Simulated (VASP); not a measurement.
Here is a VASP 6.6.1 calculation.

Contents of INCAR:

```
SYSTEM = Ta
PREC     = Accurate       ! precision mode
ENCUT    = 500            ! plane-wave cutoff, eV
EDIFF    = 1E-6           ! SCF threshold, eV
ISMEAR   = 0              ! smearing method
SIGMA    = 0.1            ! smearing width, eV
LREAL    = .False.        ! projectors in reciprocal space
LASPH    = .True.         ! aspherical terms in the spheres
NELM     = 120            ! most SCF steps
ALGO     = Normal         ! electronic algorithm
ISIF     = 2              ! what is computed and relaxed
LWAVE    = .False.        ! write WAVECAR
LCHARG   = .False.        ! write CHGCAR
GGA      = PE             ! functional
NBANDS   = 12             ! bands
GGA_COMPAT= .False.
```

File KPOINTS:

```
Automatic mesh
0
Gamma
  18 18 18
  0 0 0
```

The input POSCAR:

```
Ta
1.0
   -1.6593946221      1.6593946221      1.6593946221
    1.6593946221     -1.6593946221      1.6593946221
    1.6593946221      1.6593946221     -1.6593946221
Ta
1
Direct
    0.0000000000      0.0000000000      0.0000000000
```

Potentials or basis: VASP PAW PBE potentials, release 64 (Ta_pv).

Command:

```bash
$ cat potpaw_PBE.64/Ta_pv/POTCAR > POTCAR
$ mpirun -np 1 vasp_std > vasp.out
```

Q: What does it give for the band gap on the k mesh?

A: Zero (an odd number of electrons rules out a gap without spin polarisation).

Q: Estimate the pressure.

A: 0.1 GPa.

Caveat: spin-orbit coupling is left out, which moves the levels of the heavy elements.

The PBE single point behind this needed 34 s (wall time) on one MPI rank of Intel Xeon (Emerald Rapids). The host was shared, so the time is rough.
